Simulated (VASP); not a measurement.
# Cs in VASP: single point with PBE

Aim: the single point of Cs with PBE.

Program: VASP 6.6.1. These are calculated values, not measurements. Logs are shortened: lines on timing, memory, paths and dates and some standing lists are left out, and cuts for length are marked.

### Step 1. The cell of the first run

The cell holds a sublattice, 1 atom: a = 5.523 Å, b = 5.523 Å, c = 5.523 Å, α = 60.00°, β = 60.00°, γ = 60.00°.

### Step 2. Single point, PBE

INCAR reads:

```
ALGO     = Normal         # electronic algorithm
EDIFF    = 1E-6           # SCF threshold, eV
ENCUT    = 400            # plane-wave cutoff, eV
GGA      = PE             # functional
GGA_COMPAT= F            
ISIF     = 2              # what is computed and relaxed
ISMEAR   = 0              # smearing method
LASPH    = T              # aspherical terms in the spheres
LCHARG   = T              # write CHGCAR
LELF     = T              # ELF
LREAL    = F              # projectors in reciprocal space
LVHAR    = T            
LWAVE    = F              # write WAVECAR
NBANDS   = 10             # bands
NELM     = 120            # most SCF steps
PREC     = Accurate       # precision mode
SIGMA    = 0.1            # smearing width, eV
```

KPOINTS reads:

```
k-points
0
Gamma
  6 6 6
```

POSCAR reads:

```
Cs
1.0
    0.0000000000      3.9050812520      3.9050812520
    3.9050812520      0.0000000000      3.9050812520
    3.9050812520      3.9050812520      0.0000000000
Cs
1
Direct
    0.0000000000      0.0000000000      0.0000000000
```

Potentials or basis: VASP PAW PBE potentials, release 64 (Cs_sv).

Started as:

```bash
$ cat potpaw_PBE.64/Cs_sv/POTCAR > POTCAR
$ mpirun -np 1 vasp_std > vasp.out
```

OUTCAR:

```text
EDIFF = 1E-6
   ENCUT = 400
   GGA = PE
   ISIF = 2
   ISMEAR = 0
   LASPH = T
   LREAL = F
   NELM = 120
   PREC = Accurate

 ion  position               nearest neighbor table
   1  0.000  0.000  0.000-

  LATTYP: Found a face centered cubic cell.
 ALAT       =     7.8101625040

  Lattice vectors:

 A1 = (   0.0000000000,   3.9050812520,   3.9050812520)
 A2 = (   3.9050812520,   0.0000000000,   3.9050812520)
 A3 = (   3.9050812520,   3.9050812520,   0.0000000000)

Analysis of symmetry for initial positions (statically):
=====================================================================
 Subroutine PRICEL returns:
 Original cell was already a primitive cell.

 Routine SETGRP: Setting up the symmetry group for a
 face centered cubic supercell.

 Subroutine GETGRP returns: Found 48 space group operations
 (whereof 48 operations were pure point group operations)
 out of a pool of 48 trial point group operations.

The static configuration has the point symmetry O_h .

Analysis of symmetry for dynamics (positions and initial velocities):
=====================================================================
 Subroutine PRICEL returns:
 Original cell was already a primitive cell.

 Routine SETGRP: Setting up the symmetry group for a
 face centered cubic supercell.

 Subroutine GETGRP returns: Found 48 space group operations
 (whereof 48 operations were pure point group operations)
 out of a pool of 48 trial point group operations.

The dynamic configuration has the point symmetry O_h .

 Subroutine INISYM returns: Found 48 space group operations
 (whereof 48 operations are pure point group operations),
 and found     1 'primitive' translations

----------------------------------------------------------------------------------------

                                     Primitive cell

  volume of cell :     119.1023

  direct lattice vectors                    reciprocal lattice vectors
     0.000000000  3.905081252  3.905081252    -0.128038309  0.128038309  0.128038309
     3.905081252  0.000000000  3.905081252     0.128038309 -0.128038309  0.128038309
     3.905081252  3.905081252  0.000000000     0.128038309  0.128038309 -0.128038309

  length of vectors
     5.522618869  5.522618869  5.522618869     0.221768856  0.221768856  0.221768856

  position of ions in fractional coordinates (direct lattice)
     0.000000000  0.000000000  0.000000000

  ion indices of the primitive-cell ions
   primitive index   ion index
                 1           1

----------------------------------------------------------------------------------------

 KPOINTS: k-points

Automatic generation of k-mesh.
 Grid dimensions read from file:
 generate k-points for:    6    6    6

 Generating k-lattice:

  Cartesian coordinates                     Fractional coordinates (reciprocal lattice)
    -0.021339718  0.021339718  0.021339718     0.166666667  0.000000000  0.000000000
     0.021339718 -0.021339718  0.021339718     0.000000000  0.166666667  0.000000000
     0.021339718  0.021339718 -0.021339718     0.000000000  0.000000000  0.166666667

  Length of vectors
     0.036961476  0.036961476  0.036961476

  Shift w.r.t. Gamma in fractional coordinates (k-lattice)
     0.000000000  0.000000000  0.000000000

 Subroutine IBZKPT returns following result:
 ===========================================

 Found     16 irreducible k-points:

 Following reciprocal coordinates:
            Coordinates               Weight
  0.000000  0.000000  0.000000      1.000000
  0.166667  0.000000  0.000000      8.000000
  0.333333  0.000000  0.000000      8.000000
  0.500000  0.000000  0.000000      4.000000
  0.166667  0.166667  0.000000      6.000000
  0.333333  0.166667  0.000000     24.000000
[... 8 lines left out ...]
 -0.333333  0.333333  0.166667     24.000000
 -0.333333  0.500000  0.166667     12.000000
   k-points           NKPTS =     16   k-points in BZ     NKDIM =     16   number of bands    NBANDS=     10
   number of dos      NEDOS =    301   number of ions     NIONS =      1
   total plane-waves  NPLWV =  46656
   dimension x,y,z NGX =    36 NGY =   36 NGZ =   36
   dimension x,y,z NGXF=    72 NGYF=   72 NGZF=   72
   ions per type =               1
   NGX,Y,Z   is equivalent  to a cutoff of  10.84, 10.84, 10.84 a.u.
   NGXF,Y,Z  is equivalent  to a cutoff of  21.67, 21.67, 21.67 a.u.
 SYSTEM =  unknown system
   PREC   = accura    normal or accurate (medium, high low for compatibility)
   ISTART =      0    job   : 0-new  1-cont  2-samecut
   ICHARG =      2    charge: 1-file 2-atom 10-const
   ISPIN  =      1    spin polarized calculation?
   LNONCOLLINEAR =      F non collinear calculations
   LSORBIT =      F    spin-orbit coupling
   LASPH  =      T    aspherical Exc in radial PAW
   ENCUT  =  400.0 eV  29.40 Ry    5.42 a.u.   9.01  9.01  9.01*2*pi/ulx,y,z
   NELM   =    120;   NELMIN=  2; NELMDL= -5     # of ELM steps
   EDIFF  = 0.1E-05   stopping-criterion for ELM
   LREAL  =      F    real-space projection
   EDIFFG = 0.1E-04   stopping-criterion for IOM
   NSW    =      0    number of steps for IOM
   IBRION =     -1    ionic relax: 0-MD 1-quasi-New 2-CG
   NFREE  =      0    steps in history (QN), initial steepest desc. (CG)
   ISIF   =      2    stress and relaxation
   ISYM   =      2    0-nonsym 1-usesym 2-fastsym
   POTIM  = 0.5000    time-step for ionic-motion
   TEBEG  =    0.0;   TEEND  =   0.0 temperature during run
   PSTRESS=    0.0 pullay stress
   NELECT =       9.0000    total number of electrons
   NUPDOWN=      -1.0000    fix difference up-down
   EMIN   =  10.00;   EMAX   =-10.00  energy-range for DOS
   EFERMI =   0.00;   METHOD = LEGACY
   ISMEAR =     0;   SIGMA  =   0.10  broadening in eV -4-tet -1-fermi 0-gaus
   EFERMI_NEDOS =   21; number of points for ismear=-14 and -15
   IALGO  =     38    algorithm
   IMIX   =      4    mixing-type and parameters
     AMIX     =   0.40;   BMIX     =  1.00
     AMIX_MAG =   1.60;   BMIX_MAG =  1.00
  volume/ion in A,a.u.               =     119.10       803.74
  Fermi-wavevector in a.u.,A,eV,Ry     =   0.692121  1.307920  6.517626  0.479032
  Thomas-Fermi vector in A             =   1.773965
   LORBIT       =      0    0 simple, 1 ext, 2 COOP (PROOUT), +10 PAW based schemes
   GGA     = PE    functional components
   LHFCALC =     F    Hartree Fock is set to
   AEXX    =    0.0000 exact exchange contribution
   IVDW    =     0    specifies the selected vdW correction
   LEPSILON=     F    determine dielectric tensor
   LRPA    =     F    only Hartree local field effects (RPA)
 non-spin polarized calculation
 Gauss-broadening in eV      SIGMA  =   0.10
  energy-cutoff  :      400.00
  volume of cell :      119.10
 maximum number of plane-waves:      2200
   NGX = 17   NGY = 17   NGZ = 17

 number of electron       9.0000000 magnetization

 Free energy of the ion-electron system (eV)
  ---------------------------------------------------
  ext. energy  EPLUGINS =         0.00000000
  ---------------------------------------------------
  free energy    TOTEN  =        -0.84396750 eV

  energy without entropy =       -0.83514523  energy(sigma->0) =       -0.83955636

 E-fermi :   0.3422     XC(G=0):  -5.3197

 val. band max:        0.3027527472   @ k =   0.5000   0.3333   0.1667
 cond. band min:       0.3476357034   @ k =   0.5000   0.0000   0.0000
 fundamental gap:      0.0448829562
 Fermi energy:         0.3422436527

 k-point     1 :       0.0000    0.0000    0.0000
  band No.  band energies     occupation
      1     -23.5039      2.00000
      2     -10.2549      2.00000
      3     -10.2549      2.00000
      4     -10.2549      2.00000
      5      -1.2761      2.00000
      6       2.7959      0.00000
      7       2.7959      0.00000
      8       2.7959      0.00000
      9       3.8473      0.00000
     10       3.8473      0.00000

 k-point     2 :       0.1667    0.0000    0.0000
  band No.  band energies     occupation
      1     -23.5027      2.00000
      2     -10.2856      2.00000
      3     -10.2590      2.00000
      4     -10.2590      2.00000
      5      -1.0014      2.00000
      6       2.3402      0.00000
      7       2.8919      0.00000
      8       2.8919      0.00000
      9       3.6881      0.00000
     10       3.6881      0.00000

 k-point     3 :       0.3333    0.0000    0.0000
  band No.  band energies     occupation
      1     -23.5001      2.00000
      2     -10.3456      2.00000
      3     -10.2673      2.00000
      4     -10.2673      2.00000
      5      -0.2865      2.00000
      6       1.6257      0.00000
      7       2.7801      0.00000
      8       2.7801      0.00000
      9       4.0466      0.00000
     10       4.0466      0.00000

 k-point     4 :       0.5000    0.0000    0.0000
  band No.  band energies     occupation
      1     -23.4989      2.00000
      2     -10.3749      2.00000
      3     -10.2714      2.00000
      4     -10.2714      2.00000
      5       0.3476      0.93922
      6       1.0989      0.00000
      7       2.6576      0.00000
      8       2.6576      0.00000
      9       4.6128      0.00000
     10       4.6138      0.00000
[... 118 lines left out ...]
 k-point    14 :       0.5000    0.3333    0.1667
  band No.  band energies     occupation
      1     -23.4985      2.00000
      2     -10.3445      2.00000
      3     -10.3037      2.00000
      4     -10.2818      2.00000
      5       0.3028      1.42349
      6       1.6346      0.00000
      7       1.8670      0.00000
      8       3.1119      0.00000
      9       3.7380      0.00000
     10       4.6010      0.00000

 k-point    15 :      -0.3333    0.3333    0.1667
  band No.  band energies     occupation
      1     -23.4976      2.00000
      2     -10.3481      2.00000
      3     -10.3182      2.00000
      4     -10.2886      2.00000
      5       1.0812      0.00000
      6       1.0996      0.00000
      7       1.7928      0.00000
      8       2.8416      0.00000
      9       3.8933      0.00000
     10       4.6668      0.00000

 k-point    16 :      -0.3333    0.5000    0.1667
  band No.  band energies     occupation
      1     -23.4972      2.00000
      2     -10.3507      2.00000
      3     -10.3162      2.00000
      4     -10.2997      2.00000
      5       0.9700      0.00000
      6       1.4853      0.00000
      7       1.6436      0.00000
      8       2.7393      0.00000
      9       4.5239      0.00000
     10       4.6211      0.00000

------------------------ aborting loop because EDIFF is reached ----------------------------------------

  FORCE on cell =-STRESS in cart. coord.  units (eV):
  Direction    XX          YY          ZZ          XY          YZ          ZX
  --------------------------------------------------------------------------------------
  -------------------------------------------------------------------------------------
  Total       -0.0114181     -0.0114181     -0.0114181      0.0000000      0.0000000     -0.0000000
  in kB       -0.1535977     -0.1535977     -0.1535977      0.0000000      0.0000000     -0.0000000
  external PRESSURE =      -0.1535977 kB  Pullay stress =       0.0000000 kB

 VOLUME and BASIS-vectors are now :
 -----------------------------------------------------------------------------
  energy-cutoff  :      400.00
  volume of cell :      119.10
      direct lattice vectors                 reciprocal lattice vectors
     0.000000000  3.905081252  3.905081252    -0.128038309  0.128038309  0.128038309
     3.905081252  0.000000000  3.905081252     0.128038309 -0.128038309  0.128038309
     3.905081252  3.905081252  0.000000000     0.128038309  0.128038309 -0.128038309

 POSITION                                       TOTAL-FORCE (eV/Angst)
 -----------------------------------------------------------------------------------
      0.00000      0.00000      0.00000         0.000000     -0.000000      0.000000
 -----------------------------------------------------------------------------------
    total drift:                                0.000000      0.000000      0.000000

  FREE ENERGIE OF THE ION-ELECTRON SYSTEM (eV)
  ---------------------------------------------------
  free  energy   TOTEN  =        -0.8439674953 eV

  energy  without entropy=       -0.8351452272  energy(sigma->0) =       -0.83955636
```

It took 6.6 s on 1 thread of Intel Xeon 8259CL, shared host; peak memory 0.2 GiB.

Results:

```yaml
Free_energy: -0.8440 eV
Pressure: 0.0 GPa
Band_gap_on_the_k_mesh: zero (an odd number of electrons rules out a gap without spin polarisation)
```

Caveat: spin-orbit coupling is left out, which moves the levels of the heavy elements.

The gap in the log of VASP goes by the Fermi energy; the results here count the filled bands.